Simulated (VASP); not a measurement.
Wanted: the native input for a VASP 6.6.1 run.

| Item | Value |
| --- | --- |
| Task | single point |
| Functional | PBE |
| Potentials or basis | VASP PAW PBE potentials, release 64 (Mo_sv) |
| Cutoff | 400 eV |
| k mesh | 18 × 18 × 18 |
| Occupations | gaussian, width 0.3 eV |
| Spin | no spin polarisation |
| Dipole correction | no |
| k mesh for the DOS | 27 × 27 × 27 |
| Occupations for the DOS | tetrahedron |
| Further INCAR settings | ALGO = Normal; EDIFF = 1e-06 |

Mo:

```
CELL_PARAMETERS angstrom
-1.58065 1.58065 1.58065
1.58065 -1.58065 1.58065
1.58065 1.58065 -1.58065
ATOMIC_POSITIONS crystal
Mo 0.00000 0.00000 0.00000
```

These files were run (other wordings do the same):

POSCAR

```
Mo
1.0
   -1.5806498508      1.5806498508      1.5806498508
    1.5806498508     -1.5806498508      1.5806498508
    1.5806498508      1.5806498508     -1.5806498508
Mo
1
Direct
    0.0000000000      0.0000000000      0.0000000000
```

INCAR.step1

```
PREC     = Accurate       # precision mode
ENCUT    = 400            # plane-wave cutoff, eV
EDIFF    = 1E-6           # SCF threshold, eV
ISMEAR   = 0              # smearing method
SIGMA    = 0.3            # smearing width, eV
LREAL    = False          # projectors in reciprocal space
LASPH    = True           # aspherical terms in the spheres
NELM     = 120            # most SCF steps
ALGO     = Normal         # electronic algorithm
ISIF     = 2              # what is computed and relaxed
LWAVE    = False          # write WAVECAR
LCHARG   = True           # write CHGCAR
LMAXMIX  = 4              # l up to which the mixer works
GGA      = PE             # functional
NBANDS   = 13             # bands
GGA_COMPAT= False        
NEDOS    = 2001           # points of the DOS
LORBIT   = 11             # projections on sites
```

KPOINTS.step1

```
regular mesh
0
Gamma
  18 18 18
```

INCAR.step2

```
PREC     = Accurate       # precision mode
ENCUT    = 400            # plane-wave cutoff, eV
EDIFF    = 1E-6           # SCF threshold, eV
ISMEAR   = -5             # smearing method
SIGMA    = 0.3            # smearing width, eV
LREAL    = False          # projectors in reciprocal space
LASPH    = True           # aspherical terms in the spheres
NELM     = 120            # most SCF steps
ALGO     = Normal         # electronic algorithm
ISIF     = 2              # what is computed and relaxed
LWAVE    = False          # write WAVECAR
LCHARG   = False          # write CHGCAR
LMAXMIX  = 4              # l up to which the mixer works
GGA      = PE             # functional
LORBIT   = 11             # projections on sites
NEDOS    = 1001           # points of the DOS
ICHARG   = 11             # starting density
GGA_COMPAT= False
```

KPOINTS.step2

```
regular mesh
0
Gamma
  27 27 27
```

Potentials or basis: VASP PAW PBE potentials, release 64 (Mo_sv).

The run is started by

```bash
$ cat potpaw_PBE.64/Mo_sv/POTCAR > POTCAR
$ cp INCAR.step1 INCAR
$ cp KPOINTS.step1 KPOINTS
$ mpirun -np 1 vasp_std > vasp.out
$ cp INCAR.step2 INCAR
$ cp KPOINTS.step2 KPOINTS
$ mpirun -np 1 vasp_std > vasp.out
```

It gave:

```
Valence electrons inside the program's atomic spheres : Mo 12.47
```

Caveat: so wide a smearing shifts energies and pressures.

It took 72 s on 1 thread of Intel Xeon 8481C, on a shared host, peak memory 0.22 GiB.
